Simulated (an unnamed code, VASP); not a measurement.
**Two plane-wave programs on Ta2Si2Ge**

The input INCAR:

```
PREC = Accurate
ENCUT = 600
EDIFF = 1E-7
ISMEAR = 0
SIGMA = 0.1
LREAL = F
LASPH = T
NELM = 80
ALGO = Normal
ISIF = 3
LWAVE = F
LCHARG = F
GGA = PE
IBRION = 2
NSW = 100
EDIFFG = -0.01
```

The input KPOINTS:

```
Automatic mesh
0
Gamma
  12 12 6
```

Contents of POSCAR:

```
Ta2Si2Ge
1.0
    3.7562444246      0.0000000000      0.0000000000
   -1.8781222123      3.2530030945      0.0000000000
    0.0000000000      0.0000000000      8.1196695169
Ta Si Ge
2 2 1
Direct
    0.3333333333      0.6666666667      0.6783187988
    0.6666666667      0.3333333333      0.3216812012
    0.0000000000      0.0000000000      0.1460283056
    0.0000000000      0.0000000000      0.8539716944
    0.0000000000      0.0000000000      0.5000000000
```

Input for the unnamed code:

```yaml
crystal:
  lattice:
    - [3.7562444246, 0.0, 0.0]
    - [-1.8781222123, 3.2530030945, 0.0]
    - [0.0, 0.0, 8.1196695169]
  atoms:
    - { symbol: Ta, position: [0.3333333333, 0.6666666667, 0.6783187988] }
    - { symbol: Ta, position: [0.6666666667, 0.3333333333, 0.3216812012] }
    - { symbol: Si, position: [0.0, 0.0, 0.1460283056] }
    - { symbol: Si, position: [0.0, 0.0, 0.8539716944] }
    - { symbol: Ge, position: [0.0, 0.0, 0.5] }
basis:
  ecutwfc: 420
kpoints:
  mp_grid: { grid: [12, 12, 6] }
hamiltonian:
  xc: pbe
scf:
  occupations: { method: gaussian, width: 0.1 }
output:
  forces: true
  stress: true
  eigenvalues: true
  write_density: true
  write_potential: true
  elf: true
  volumetric_format: npy
relax:
  adjacent_minimum: "off"
  f_tol: 0.01
  max_steps: 80
  cell: { stress_tol: 0.05 }
```

Alike in both runs: task relaxation of cell and atoms; functional PBE; k mesh 12 × 12 × 6; occupations gaussian, width 0.1 eV; no spin polarisation.

```csv
,VASP,unnamed code
version,VASP 6.6.1,unnamed code
potentials or method,"VASP PAW PBE potentials, release 64 (Ta_pv, Si, Ge_d), cutoff 600 eV","scalar-relativistic, plane waves, PAW"
valence electrons in the cell,44,48
```

```tsv
	VASP	unnamed code	unnamed code less VASP
gap on the k mesh at the Fermi level, each at its own relaxed structure (eV)	none	none	-
relaxed volume (Å³/atom)	16.79	16.78	-0.006
relaxed cell length with the largest relative difference (Å)	3.011	3.010	-0.0005
```

A gap of «none» marks a metal or a gap that the smearing closes. VASP's potentials hold 44 valence electrons a cell and the unnamed code's 48, so a difference there can come from the potentials and not from the codes.

Neither program's run includes spin-orbit coupling. Noted on VASP's run: the volume moved by over 15 %.

How long it took:

- unnamed code: 11 min of wall time on 1 thread of an Intel Xeon at 2.5 GHz (Skylake/Cascade Lake), started by `dft run input.yaml --threads 1 --pin off --max-ram 2560MiB --backend cpu --events-out ev --progress --plain --runs-dir out`.

Each run was timed once on a host shared with other jobs, which can slow it. The unnamed code's time covers its whole relaxation, of 17 steps. The unnamed code was a development build.
